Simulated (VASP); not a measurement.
# C: single point with r2SCAN0

Crystal: C.

```
CELL_PARAMETERS angstrom
0.00000 1.78012 1.78012
1.78012 0.00000 1.78012
1.78012 1.78012 0.00000
ATOMIC_POSITIONS crystal
C 0.00000 0.00000 0.00000
C 0.25000 0.25000 0.25000
```

| Item | Value |
| --- | --- |
| Program | VASP 6.6.1 |
| Task | single point |
| Functional | r2SCAN0 |
| Potentials or basis | VASP PAW PBE potentials, release 64 (C) |
| Cutoff | 520 eV |
| k mesh | 8 × 8 × 8 |
| Occupations | gaussian, width 0.01 eV |
| Spin | no spin polarisation |

The pressure is -6.9 GPa. The band gap on the k mesh is 6.14 eV (least direct gap 7.83 eV).

Levels at points of the mesh, in eV from the valence-band top:
```
           k point  band 1  band 2  band 3  band 4  band 5  band 6  band 7  band 8
(0.00, 0.00, 0.00)  -24.45    0.00    0.00    0.00    7.83    7.83    7.83   16.40
(0.50, 0.00, 0.00)  -18.08  -15.17   -3.22   -3.22   11.02   11.02   11.32   19.04
(0.50, 0.50, 0.00)  -14.69  -14.69   -7.18   -7.18    6.81    6.81   20.70   20.70
```

Run time: 8.3 min on 1 thread of Intel(R) Xeon(R) Platinum 8375C CPU @ 2.90GHz (Ice Lake), with other jobs on the host, peak memory 0.13 GiB.

Caveat: the cell stands under tension; the PAW data sets were made with another functional, which shifts forces and pressure a little. A k mesh can miss the band edges.
